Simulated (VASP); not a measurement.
# K3Ge (Pm-3m) in VASP: single point with r2SCAN

Aim: the single point of K3Ge with r2SCAN.

All numbers are computed with VASP 6.6.1; they aren't measurements. Logs are shortened: lines on timing, memory, paths and dates and some standing lists are left out, and cuts for length are marked.

### Step 1. The cell of the first run

It takes space group Pm-3m (No. 221, cubic). Conventional cell: a = 4.435 Å, b = 4.435 Å, c = 4.435 Å, α = 90.00°, β = 90.00°, γ = 90.00°. Within 4.1 Å of Ge (site symmetry m-3m) lie 12 K at 3.14 Å. K (site symmetry 4/mmm) has 4 Ge at 3.14 Å and 8 K at 3.14 Å within 4.1 Å.

### Step 2. Single point, r2SCAN

Contents of POSCAR:

```
K3Ge
1.0
    4.4353682648      0.0000000000      0.0000000000
    0.0000000000      4.4353682648      0.0000000000
    0.0000000000      0.0000000000      4.4353682648
Ge K
1 3
Direct
    0.0000000000      0.0000000000      0.0000000000
    0.0000000000      0.5000000000      0.5000000000
    0.5000000000      0.0000000000      0.5000000000
    0.5000000000      0.5000000000      0.0000000000
```

Contents of INCAR.step1:

```
SYSTEM = K3Ge
ALGO = Normal ; EDIFF = 1E-5
ENCUT = 550 ; GGA = PE
GGA_COMPAT = .False. ; ISMEAR = 1
LASPH = .True. ; LCHARG = .False.
LREAL = .False. ; LWAVE = .True.
NBANDS = 28 ; NELM = 120
PREC = Accurate ; SIGMA = 0.05
```

Contents of INCAR.step2:

```
SYSTEM = K3Ge
ALGO = Normal ; EDIFF = 1E-6
ENCUT = 550 ; GGA_COMPAT = .False.
ISIF = 2 ; ISMEAR = 1
ISTART = 1 ; LASPH = .True.
LCHARG = .False. ; LMIXTAU = .True.
LREAL = .False. ; LWAVE = .False.
METAGGA = R2SCAN ; NBANDS = 28
NELM = 120 ; PREC = Accurate
SIGMA = 0.05
```

Contents of KPOINTS:

```
k-points
0
Gamma
  3 3 3
  0 0 0
```

Potentials or basis: VASP PAW PBE potentials, release 64 (Ge_d, K_sv).

Run with:

```bash
> cat potpaw_PBE.64/Ge_d/POTCAR potpaw_PBE.64/K_sv/POTCAR > POTCAR
> cp INCAR.step1 INCAR
> mpirun -np 1 vasp_std > vasp.out
> cp INCAR.step2 INCAR
> mpirun -np 1 vasp_std > vasp.out
```

OUTCAR:

```text
SYSTEM = K3Ge
   EDIFF = 1E-6
   ENCUT = 550
   ISIF = 2
   ISMEAR = 1
   ISTART = 1
   LASPH = .True.
   LREAL = .False.
   METAGGA = R2SCAN
   NELM = 120
   PREC = Accurate

 ion  position               nearest neighbor table
   1  0.000  0.000  0.000-   2 3.14   3 3.14   4 3.14   2 3.14   3 3.14   2 3.14   4 3.14   2 3.14
                             3 3.14   4 3.14   3 3.14   4 3.14
   2  0.000  0.500  0.500-   1 3.14   3 3.14   4 3.14   1 3.14   4 3.14   1 3.14   3 3.14   1 3.14
                             3 3.14   4 3.14   4 3.14   3 3.14
   3  0.500  0.000  0.500-   1 3.14   2 3.14   4 3.14   1 3.14   4 3.14   2 3.14   4 3.14   4 3.14
                             1 3.14   2 3.14   1 3.14   2 3.14
   4  0.500  0.500  0.000-   1 3.14   2 3.14   3 3.14   2 3.14   3 3.14   1 3.14   3 3.14   3 3.14
                             1 3.14   2 3.14   2 3.14   1 3.14

  LATTYP: Found a simple cubic cell.
 ALAT       =     4.4353682648

  Lattice vectors:

 A1 = (   4.4353682648,   0.0000000000,   0.0000000000)
 A2 = (   0.0000000000,   4.4353682648,   0.0000000000)
 A3 = (   0.0000000000,   0.0000000000,   4.4353682648)

Analysis of symmetry for initial positions (statically):
=====================================================================
 Subroutine PRICEL returns:
 Original cell was already a primitive cell.

 Routine SETGRP: Setting up the symmetry group for a
 simple cubic supercell.

 Subroutine GETGRP returns: Found 48 space group operations
 (whereof 48 operations were pure point group operations)
 out of a pool of 48 trial point group operations.

The static configuration has the point symmetry O_h .

Analysis of symmetry for dynamics (positions and initial velocities):
=====================================================================
 Subroutine PRICEL returns:
 Original cell was already a primitive cell.

 Routine SETGRP: Setting up the symmetry group for a
 simple cubic supercell.

 Subroutine GETGRP returns: Found 48 space group operations
 (whereof 48 operations were pure point group operations)
 out of a pool of 48 trial point group operations.

The dynamic configuration has the point symmetry O_h .

 Subroutine INISYM returns: Found 48 space group operations
 (whereof 48 operations are pure point group operations),
 and found     1 'primitive' translations

----------------------------------------------------------------------------------------

                                     Primitive cell

  volume of cell :      87.2547

  direct lattice vectors                    reciprocal lattice vectors
     4.435368265  0.000000000  0.000000000     0.225460422  0.000000000  0.000000000
     0.000000000  4.435368265  0.000000000     0.000000000  0.225460422  0.000000000
     0.000000000  0.000000000  4.435368265     0.000000000  0.000000000  0.225460422

  length of vectors
     4.435368265  4.435368265  4.435368265     0.225460422  0.225460422  0.225460422

  position of ions in fractional coordinates (direct lattice)
     0.000000000  0.000000000  0.000000000
     0.000000000  0.500000000  0.500000000
     0.500000000  0.000000000  0.500000000
     0.500000000  0.500000000  0.000000000

  ion indices of the primitive-cell ions
   primitive index   ion index
                 1           1
                 2           2
                 3           3
                 4           4

----------------------------------------------------------------------------------------

 KPOINTS: k-points

Automatic generation of k-mesh.
 Grid dimensions read from file:
 generate k-points for:    3    3    3

 Generating k-lattice:

  Cartesian coordinates                     Fractional coordinates (reciprocal lattice)
     0.075153474  0.000000000  0.000000000     0.333333333  0.000000000  0.000000000
     0.000000000  0.075153474  0.000000000     0.000000000  0.333333333  0.000000000
     0.000000000  0.000000000  0.075153474     0.000000000  0.000000000  0.333333333

  Length of vectors
     0.075153474  0.075153474  0.075153474

  Shift w.r.t. Gamma in fractional coordinates (k-lattice)
     0.000000000  0.000000000  0.000000000

 Subroutine IBZKPT returns following result:
 ===========================================

 Found      4 irreducible k-points:

 Following reciprocal coordinates:
            Coordinates               Weight
  0.000000  0.000000  0.000000      1.000000
  0.333333  0.000000  0.000000      6.000000
  0.333333  0.333333  0.000000     12.000000
  0.333333  0.333333  0.333333      8.000000
   k-points           NKPTS =      4   k-points in BZ     NKDIM =      4   number of bands    NBANDS=     28
   number of dos      NEDOS =    301   number of ions     NIONS =      4
   total plane-waves  NPLWV =  46656
   dimension x,y,z NGX =    36 NGY =   36 NGZ =   36
   dimension x,y,z NGXF=    72 NGYF=   72 NGZF=   72
   ions per type =               1   3
   NGX,Y,Z   is equivalent  to a cutoff of  13.49, 13.49, 13.49 a.u.
   NGXF,Y,Z  is equivalent  to a cutoff of  26.99, 26.99, 26.99 a.u.
 SYSTEM =  K3Ge
   PREC   = accura    normal or accurate (medium, high low for compatibility)
   ISTART =      1    job   : 0-new  1-cont  2-samecut
   ICHARG =      0    charge: 1-file 2-atom 10-const
   ISPIN  =      1    spin polarized calculation?
   LNONCOLLINEAR =      F non collinear calculations
   LSORBIT =      F    spin-orbit coupling
   LASPH  =      T    aspherical Exc in radial PAW
   ENCUT  =  550.0 eV  40.42 Ry    6.36 a.u.   8.48  8.48  8.48*2*pi/ulx,y,z
   NELM   =    120;   NELMIN=  2; NELMDL=  0     # of ELM steps
   EDIFF  = 0.1E-05   stopping-criterion for ELM
   LREAL  =      F    real-space projection
   EDIFFG = 0.1E-04   stopping-criterion for IOM
   NSW    =      0    number of steps for IOM
   IBRION =     -1    ionic relax: 0-MD 1-quasi-New 2-CG
   NFREE  =      0    steps in history (QN), initial steepest desc. (CG)
   ISIF   =      2    stress and relaxation
   ISYM   =      2    0-nonsym 1-usesym 2-fastsym
   POTIM  = 0.5000    time-step for ionic-motion
   TEBEG  =    0.0;   TEEND  =   0.0 temperature during run
   PSTRESS=    0.0 pullay stress
   NELECT =      41.0000    total number of electrons
   NUPDOWN=      -1.0000    fix difference up-down
   EMIN   =  10.00;   EMAX   =-10.00  energy-range for DOS
   EFERMI =   0.00;   METHOD = LEGACY
   ISMEAR =     1;   SIGMA  =   0.05  broadening in eV -4-tet -1-fermi 0-gaus
   EFERMI_NEDOS =   21; number of points for ismear=-14 and -15
   IALGO  =     38    algorithm
   IMIX   =      4    mixing-type and parameters
     AMIX     =   0.40;   BMIX     =  1.00
     AMIX_MAG =   1.60;   BMIX_MAG =  1.00
  volume/ion in A,a.u.               =      21.81       147.21
  Fermi-wavevector in a.u.,A,eV,Ry     =   1.272740  2.405130 22.039637  1.619868
  Thomas-Fermi vector in A             =   2.405602
   LORBIT       =      0    0 simple, 1 ext, 2 COOP (PROOUT), +10 PAW based schemes
   METAGGA = R2SCAN    functional components
   LHFCALC =     F    Hartree Fock is set to
   AEXX    =    0.0000 exact exchange contribution
   IVDW    =     0    specifies the selected vdW correction
   LEPSILON=     F    determine dielectric tensor
   LRPA    =     F    only Hartree local field effects (RPA)
 non-spin polarized calculation
 Methfessel and Paxton  Order N= 1 SIGMA  =   0.05
  energy-cutoff  :      550.00
  volume of cell :       87.25
 maximum number of plane-waves:      2562
 NGX is ok and might be reduce to    36

 number of electron      41.0000003 magnetization

 Free energy of the ion-electron system (eV)
  ---------------------------------------------------
  ext. energy  EPLUGINS =         0.00000000
  ---------------------------------------------------
  free energy    TOTEN  =       -28.47335425 eV

  energy without entropy =      -28.47269764  energy(sigma->0) =      -28.47313538

 E-fermi :   4.1541     XC(G=0): -10.3345

 val. band max:        3.8711930964   @ k =   0.3333   0.3333   0.0000
 cond. band min:       4.1836833399   @ k =   0.3333   0.0000   0.0000
 fundamental gap:      0.3124902435
 Fermi energy:         4.1540533816

 k-point     1 :       0.0000    0.0000    0.0000
  band No.  band energies     occupation
      1     -29.4471      2.00000
      2     -28.9653      2.00000
      3     -28.9653      2.00000
      4     -19.4764      2.00000
      5     -19.4764      2.00000
      6     -19.4764      2.00000
      7     -19.4706      2.00000
      8     -19.4706      2.00000
      9     -12.8448      2.00000
     10     -12.8448      2.00000
     11     -12.8448      2.00000
     12     -11.5883      2.00000
     13     -11.5883      2.00000
     14     -11.5883      2.00000
     15     -11.3795      2.00000
     16     -11.3795      2.00000
     17     -11.3795      2.00000
     18      -4.1045      2.00000
     19       3.0471      2.00000
     20       5.2132      0.00000
     21       5.2132      0.00000
     22       5.2132      0.00000
     23       5.9210      0.00000
     24       5.9210      0.00000
     25       6.7062      0.00000
     26       6.7062      0.00000
     27       6.7062      0.00000
     28       9.9764      0.00000

 k-point     2 :       0.3333    0.0000    0.0000
  band No.  band energies     occupation
      1     -29.3464      2.00000
      2     -29.0685      2.00000
      3     -28.9628      2.00000
      4     -19.4781      2.00000
      5     -19.4781      2.00000
      6     -19.4764      2.00000
      7     -19.4722      2.00000
      8     -19.4690      2.00000
      9     -12.6816      2.00000
     10     -12.6816      2.00000
     11     -12.6001      2.00000
     12     -11.8419      2.00000
     13     -11.7143      2.00000
     14     -11.7143      2.00000
     15     -11.6393      2.00000
     16     -11.4403      2.00000
     17     -11.4403      2.00000
     18      -3.4534      2.00000
     19       2.4742      2.00000
     20       4.1837      0.16667
     21       4.3464     -0.00000
     22       4.3464     -0.00000
     23       7.0319      0.00000
     24       7.2059      0.00000
     25       8.2627      0.00000
     26       8.3203      0.00000
     27       8.3203      0.00000
     28       9.9857      0.00000

 k-point     3 :       0.3333    0.3333    0.0000
  band No.  band energies     occupation
      1     -29.2612      2.00000
      2     -29.0841      2.00000
      3     -29.0281      2.00000
      4     -19.4780      2.00000
      5     -19.4780      2.00000
      6     -19.4771      2.00000
      7     -19.4713      2.00000
      8     -19.4688      2.00000
      9     -12.9589      2.00000
     10     -12.5103      2.00000
     11     -12.3573      2.00000
     12     -12.1258      2.00000
     13     -11.7688      2.00000
     14     -11.7192      2.00000
     15     -11.6257      2.00000
     16     -11.5787      2.00000
     17     -11.2634      2.00000
     18      -3.1591      2.00000
     19       2.7600      2.00000
     20       3.1956      2.00000
     21       3.8712      2.00000
     22       5.1439     -0.00000
     23       7.4982      0.00000
     24       7.9071      0.00000
     25       8.3591      0.00000
     26       8.4964      0.00000
     27       9.1325      0.00000
     28      10.0252      0.00000

 k-point     4 :       0.3333    0.3333    0.3333
  band No.  band energies     occupation
      1     -29.2029      2.00000
      2     -29.0810      2.00000
      3     -29.0810      2.00000
      4     -19.4770      2.00000
      5     -19.4768      2.00000
      6     -19.4768      2.00000
      7     -19.4690      2.00000
      8     -19.4690      2.00000
      9     -13.3721      2.00000
     10     -12.3760      2.00000
     11     -12.3245      2.00000
     12     -12.3245      2.00000
     13     -11.8715      2.00000
     14     -11.8715      2.00000
     15     -11.2666      2.00000
     16     -11.2666      2.00000
     17     -11.2479      2.00000
     18      -3.2569      2.00000
     19       2.8938      2.00000
     20       3.8166      2.00000
     21       3.8166      2.00000
     22       5.7754      0.00000
     23       6.9470      0.00000
     24       6.9470      0.00000
     25       7.9947      0.00000
     26       9.1666      0.00000
     27       9.1666      0.00000
     28      10.2516      0.00000

------------------------ aborting loop because EDIFF is reached ----------------------------------------

  FORCE on cell =-STRESS in cart. coord.  units (eV):
  Direction    XX          YY          ZZ          XY          YZ          ZX
  --------------------------------------------------------------------------------------
  -------------------------------------------------------------------------------------
  Total       10.9893395     10.9893395     10.9893395     -0.0000000     -0.0000000     -0.0000000
  in kB      201.7869700    201.7869700    201.7869700     -0.0000000     -0.0000000     -0.0000000
  external PRESSURE =     201.7869700 kB  Pullay stress =       0.0000000 kB

 VOLUME and BASIS-vectors are now :
 -----------------------------------------------------------------------------
  energy-cutoff  :      550.00
  volume of cell :       87.25
      direct lattice vectors                 reciprocal lattice vectors
     4.435368265  0.000000000  0.000000000     0.225460422  0.000000000  0.000000000
     0.000000000  4.435368265  0.000000000     0.000000000  0.225460422  0.000000000
     0.000000000  0.000000000  4.435368265     0.000000000  0.000000000  0.225460422

 POSITION                                       TOTAL-FORCE (eV/Angst)
 -----------------------------------------------------------------------------------
      0.00000      0.00000      0.00000         0.000000      0.000000      0.000000
      0.00000      2.21768      2.21768         0.000000      0.000000      0.000000
      2.21768      0.00000      2.21768         0.000000      0.000000      0.000000
      2.21768      2.21768      0.00000         0.000000      0.000000      0.000000
 -----------------------------------------------------------------------------------
    total drift:                                0.000000      0.000000      0.000000

  FREE ENERGIE OF THE ION-ELECTRON SYSTEM (eV)
  ---------------------------------------------------
  free  energy   TOTEN  =       -28.4733542481 eV

  energy  without entropy=      -28.4726976423  energy(sigma->0) =      -28.47313538
```

Run time: 62 s. Hardware: 1 thread of Intel Xeon 8481C, shared host; peak memory 0.22 GiB.

What came out:

```yaml
Free_energy: -28.4734 eV
Pressure: 20.2 GPa
Band_gap_on_the_k_mesh: zero (an odd number of electrons rules out a gap without spin polarisation)
```

Levels at points of the mesh, in eV from the Fermi level:
| k point | band 16 | band 17 | band 18 | band 19 | band 20 | band 21 | band 22 | band 23 | band 24 | band 25 |
| --- | --- | --- | --- | --- | --- | --- | --- | --- | --- | --- |
| (0.00, 0.00, 0.00) | -15.53 | -15.53 | -8.26 | -1.11 | 1.06 | 1.06 | 1.06 | 1.77 | 1.77 | 2.55 |

Caveat: the k points lie up to 0.47 Å⁻¹ apart, too coarse for converged energies and pressures of a metal; the PAW data sets were made with another functional, which shifts forces and pressure a little.

The gap in the log of VASP goes by the Fermi energy; the results here count the filled bands.